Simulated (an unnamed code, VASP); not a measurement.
## One calculation of SiO2, two programs

Contents of POSCAR:

```
SiO2
1.0
    6.9111358108      0.0000000000      0.0000000000
    0.0000000000      6.9111358108      0.0000000000
    0.0000000000      0.0000000000      6.4208241540
Si O
5 10
Direct
    0.2694066852      0.0000000000      0.1193275734
    0.0000000000      0.7305933148      0.8806724266
    0.0000000000      0.2694066852      0.8806724266
    0.7305933148      0.0000000000      0.1193275734
    0.0000000000      0.0000000000      0.5000000000
    0.1917332144      0.0000000000      0.3564273193
    0.0000000000      0.8082667856      0.6435726807
    0.0000000000      0.1917332144      0.6435726807
    0.8082667856      0.0000000000      0.3564273193
    0.1912199125      0.1912199125      0.0000000000
    0.1912199125      0.8087800875      0.0000000000
    0.8087800875      0.1912199125      0.0000000000
    0.8087800875      0.8087800875      0.0000000000
    0.5000000000      0.0000000000      0.1205136191
    0.0000000000      0.5000000000      0.8794863809
```

File INCAR.step1:

```
PREC = Accurate
ENCUT = 520
ISMEAR = 0
SIGMA = 0.02
LREAL = Auto
LASPH = T
NELM = 80
NBANDS = 53
GGA = PE
ALGO = Normal
EDIFF = 1E-4
LWAVE = T
LCHARG = F
```

INCAR.step2

```
PREC = Accurate
ENCUT = 520
EDIFF = 1E-6
ISMEAR = 0
SIGMA = 0.02
LREAL = Auto
LASPH = T
NELM = 80
ALGO = Normal
ISIF = 2
LWAVE = F
LCHARG = F
METAGGA = R2SCAN
LMIXTAU = T
NBANDS = 53
ISTART = 1
```

Contents of KPOINTS:

```
Automatic mesh
0
Gamma
  4 4 4
```

Input for the unnamed code:

```yaml
crystal:
  lattice:
    - [6.9111358108, 0.0, 0.0]
    - [0.0, 6.9111358108, 0.0]
    - [0.0, 0.0, 6.420824154]
  atoms:
    - { symbol: Si, position: [0.2694066852, 0.0, 0.1193275734] }
    - { symbol: Si, position: [0.0, 0.7305933148, 0.8806724266] }
    - { symbol: Si, position: [0.0, 0.2694066852, 0.8806724266] }
    - { symbol: Si, position: [0.7305933148, 0.0, 0.1193275734] }
    - { symbol: Si, position: [0.0, 0.0, 0.5] }
    - { symbol: O, position: [0.1917332144, 0.0, 0.3564273193] }
    - { symbol: O, position: [0.0, 0.8082667856, 0.6435726807] }
    - { symbol: O, position: [0.0, 0.1917332144, 0.6435726807] }
    - { symbol: O, position: [0.8082667856, 0.0, 0.3564273193] }
    - { symbol: O, position: [0.1912199125, 0.1912199125, 0.0] }
    - { symbol: O, position: [0.1912199125, 0.8087800875, 0.0] }
    - { symbol: O, position: [0.8087800875, 0.1912199125, 0.0] }
    - { symbol: O, position: [0.8087800875, 0.8087800875, 0.0] }
    - { symbol: O, position: [0.5, 0.0, 0.1205136191] }
    - { symbol: O, position: [0.0, 0.5, 0.8794863809] }
basis:
  ecutwfc: 500
kpoints:
  mp_grid: { grid: [4, 4, 4] }
  band_path: { path: [VBM, CBM], npoints: 2 }
hamiltonian:
  xc: r2scan
scf:
  occupations: { method: gaussian, width: 0.02 }
output:
  forces: false
  stress: false
  eigenvalues: true
checkpoint:
  read: start.run
  write: ck
  compress: false
  write_wavefunctions: false
  write_every: 100000
```

Alike in both runs: task single point; functional r2SCAN; k mesh 4 × 4 × 4; occupations gaussian, width 0.02 eV; no spin polarisation.

|  | VASP | unnamed code |
| --- | --- | --- |
| version | VASP 6.6.1 | unnamed code |
| potentials or method | VASP PAW PBE potentials, release 64 (Si, O) | scalar-relativistic, plane waves, PAW |
| plane-wave cutoff (eV) | 520 | 500 |
| valence electrons in the cell | 80 | 80 |

VASP gave:

- gap on the k mesh at the Fermi level (eV): 6.41
- least direct gap on the mesh (eV): 6.46

Task: Estimate the unnamed code's values.

Result: gap on the k mesh at the Fermi level (eV): 6.42; least direct gap on the mesh (eV): 6.47.

VASP's potentials were made for PBE, not for r2SCAN.

Time and hardware:

|  | unnamed code | VASP |
| --- | --- | --- |
| wall time | 44 s | not given |
| run on | 4 threads | 1 core |
| processor | virtual AMD Turin (Zen 5) | virtual AMD Turin |
| launch command | `dft run input.yaml --threads 4 --pin off --max-ram 10240MiB --backend cpu --events-out ev --progress --plain --runs-dir out` | `mpirun -np 1 vasp_std > vasp.out` |

Each run was timed once on a host shared with other jobs, which can slow it. A time includes anything else that the run computed. The unnamed code was a development build.
